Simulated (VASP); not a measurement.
**Al2O3: single point with LDA**

The system is Al2O3.

```
Al O
1.0
     2.84534    0.00000    0.00000
    -1.42267    2.46414    0.00000
     0.00000    0.00000    9.21056
Al O
2 3
Direct
  0.00000 0.00000 0.14999
  0.00000 0.00000 0.85001
  0.33333 0.66667 0.22232
  0.66667 0.33333 0.00000
  0.33333 0.66667 0.77768
```

```yaml
Program: VASP 6.6.1
Task: single point
Functional: LDA
Potentials_or_basis: VASP PAW LDA potentials, release 64 (Al, O)
Cutoff: 600 eV
k_mesh: 12 × 12 × 2
Occupations: gaussian, width 0.01 eV
Spin: no spin polarisation
```

- Pressure: -0.8 GPa
- Largest force: 0.122 eV/Å
- Band gap on the k mesh: 5.10 eV (least direct gap 5.38 eV)

Forces on the atoms (eV/Å):
```
Al   0.000  0.000 -0.122
Al   0.000  0.000  0.122
O    0.000  0.000 -0.016
O    0.000  0.000  0.000
O    0.000  0.000  0.016
```

Stress tensor (GPa, compression positive):
```
-0.46  0.00  0.00
 0.00 -0.46  0.00
 0.00  0.00 -1.39
```

Levels at points of the mesh, in eV from the valence-band top:
```tsv
k point	band 8	band 9	band 10	band 11	band 12	band 13	band 14	band 15	band 16	band 17
(0.00, 0.00, 0.00)	-1.25	-1.25	-0.56	-0.56	-0.27	5.10	7.59	8.13	9.37	13.18
(0.50, 0.00, 0.00)	-2.32	-1.99	-1.06	-0.85	-0.58	7.91	9.05	9.11	11.05	12.16
(0.00, 0.00, 0.50)	-1.25	-1.25	-0.56	-0.56	-0.32	5.25	7.23	8.14	9.80	12.83
(0.50, 0.00, 0.50)	-2.32	-2.00	-1.06	-0.86	-0.57	7.92	9.00	9.17	10.81	12.64
```

It took 43 s on 1 thread of Intel Xeon 8481C (shared host), peak memory 0.19 GiB.

A k mesh can miss the band edges.
